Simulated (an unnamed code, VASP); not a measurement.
One calculation of AlHF2, two programs

```
Al H F
1.0
     2.65616    0.00000    0.00000
    -1.32808    2.30030    0.00000
     0.00000    0.00000   11.49408
Al H F
2 2 4
Cartesian
  1.3281 0.7668 2.8735
  0.0000 1.5335 8.6206
  0.0000 0.0000 0.0000
  0.0000 0.0000 5.7470
  1.3281 0.7668 10.5150
  0.0000 1.5335 0.9791
  0.0000 1.5335 4.7680
  1.3281 0.7668 6.7261
```

Change from the starting cell: species swapped into the Nb2GaC type (P6_3/mmc, No. 194).

Alike in both runs: functional PBE; k mesh 18 × 18 × 4; occupations gaussian, width 0.1 eV; no spin polarisation.

The unnamed code relaxed the structure, and its values are those at the end. VASP's run is a single point on that final structure, the one shown.

|  | VASP | unnamed code |
| --- | --- | --- |
| version | VASP 6.6.1 | unnamed code |
| potentials or method | VASP PAW PBE potentials, release 64 (Al, H, F) | scalar-relativistic, plane waves, PAW |
| plane-wave cutoff (eV) | 520 | 420 |
| valence electrons in the cell | 36 | 36 |

The unnamed code gave:

* gap on the k mesh at the Fermi level (eV): none
* pressure (GPa): 0.0

What did VASP give for the same quantities?

gap on the k mesh at the Fermi level (eV): none; pressure (GPa): -0.4.

A gap of «none» marks a metal or a gap that the smearing closes.

Cost of the runs:

|  | unnamed code | VASP |
| --- | --- | --- |
| wall time | 34 s | not given |
| run on | 1 thread | 1 core |
| processor | Intel Xeon Platinum 8488C (Sapphire Rapids) | Intel Xeon 8259CL |
| launch command | `dft run input.yaml --threads 1 --pin off --max-ram 2560MiB --backend cpu --events-out ev --progress --plain --runs-dir out` | `mpirun -np 1 vasp_std > vasp.out` |

Each time is that of a single run on a shared host, so it is rough. The unnamed code's time covers its whole relaxation, of 5 steps. The unnamed code was a development build. These times show the scale of the cost.
